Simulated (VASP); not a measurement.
# BN: dielectric tensor with PBEsol

Crystal: BN.

```
B N
1.0
     4.88009    0.00000    0.00000
     0.00000    2.59146    0.00000
     0.00000    0.00000    4.29205
B N
4 4
Direct
  0.65959 0.75000 0.09290
  0.84041 0.25000 0.59290
  0.15959 0.75000 0.40710
  0.34041 0.25000 0.90710
  0.82113 0.75000 0.39351
  0.17887 0.25000 0.60649
  0.67887 0.25000 0.89351
  0.32113 0.75000 0.10649
```

```yaml
Program: VASP 6.6.1
Task: dielectric tensor
Functional: PBEsol
Potentials_or_basis: VASP PAW PBE potentials, release 64 (B, N)
Cutoff: 520 eV
k_mesh: 4 × 8 × 6
Occupations: gaussian, width 0.01 eV
Spin: no spin polarisation
Dipole_correction: no
Further_INCAR_settings: ALGO = Normal; EDIFF = 1e-08
```

The band gap on the k mesh is 5.62 eV (least direct gap 6.09 eV). The electronic dielectric tensor (diagonal) is 4.53, 4.34, 4.19 and the born charges (mean of the diagonal) is B +1.97; N -1.97 e.

Levels at points of the mesh, in eV from the valence-band top:
| k point | band 12 | band 13 | band 14 | band 15 | band 16 | band 17 | band 18 | band 19 | band 20 | band 21 |
| --- | --- | --- | --- | --- | --- | --- | --- | --- | --- | --- |
| (0.00, 0.00, 0.00) | -2.43 | -0.96 | -0.33 | -0.21 | 0.00 | 6.46 | 7.11 | 7.99 | 8.09 | 8.89 |
| (0.50, 0.00, 0.00) | -2.86 | -1.20 | -1.20 | -0.74 | -0.74 | 5.89 | 5.89 | 8.21 | 8.21 | 9.33 |
| (0.00, 0.50, 0.00) | -4.83 | -4.26 | -4.26 | -2.17 | -2.17 | 6.10 | 6.10 | 8.37 | 8.37 | 11.03 |
| (0.50, 0.50, 0.00) | -5.56 | -2.79 | -2.79 | -2.79 | -2.79 | 7.21 | 7.21 | 7.21 | 7.21 | 11.14 |
| (0.00, 0.00, 0.50) | -3.54 | -1.49 | -1.49 | -1.37 | -1.37 | 6.11 | 6.11 | 8.46 | 8.46 | 9.81 |
| (0.50, 0.00, 0.50) | -3.27 | -1.50 | -1.50 | -1.27 | -1.27 | 5.64 | 5.64 | 8.55 | 8.55 | 8.87 |
| (0.00, 0.50, 0.50) | -5.53 | -2.44 | -2.44 | -0.77 | -0.77 | 8.04 | 8.04 | 8.14 | 8.14 | 9.51 |
| (0.50, 0.50, 0.50) | -4.36 | -2.71 | -2.71 | -2.71 | -2.71 | 8.12 | 8.12 | 8.12 | 8.12 | 9.10 |

Electronic dielectric tensor:
```
4.53 0.00 0.00
0.00 4.34 0.00
0.00 0.00 4.19
```

Born effective charge tensors (e):
atom 1, B
```
2.06 0.00 0.64
0.00 1.97 0.00
0.41 0.00 1.88
```
atom 2, B
```
 2.06  0.00 -0.64
 0.00  1.97  0.00
-0.41  0.00  1.88
```
atom 3, B
```
 2.06  0.00 -0.64
 0.00  1.97  0.00
-0.41  0.00  1.88
```
atom 4, B
```
2.06 0.00 0.64
0.00 1.97 0.00
0.41 0.00 1.88
```
atom 5, N
```
-2.06  0.00 -0.37
 0.00 -1.97  0.00
-0.37  0.00 -1.88
```
atom 6, N
```
-2.06  0.00 -0.37
 0.00 -1.97  0.00
-0.37  0.00 -1.88
```
atom 7, N
```
-2.06  0.00  0.37
 0.00 -1.97  0.00
 0.37  0.00 -1.88
```
atom 8, N
```
-2.06  0.00  0.37
 0.00 -1.97  0.00
 0.37  0.00 -1.88
```

It took 5.8 min on 1 thread of Intel Xeon 8259CL, with other jobs on the host, peak memory 0.3 GiB.

 A k mesh can miss the band edges.
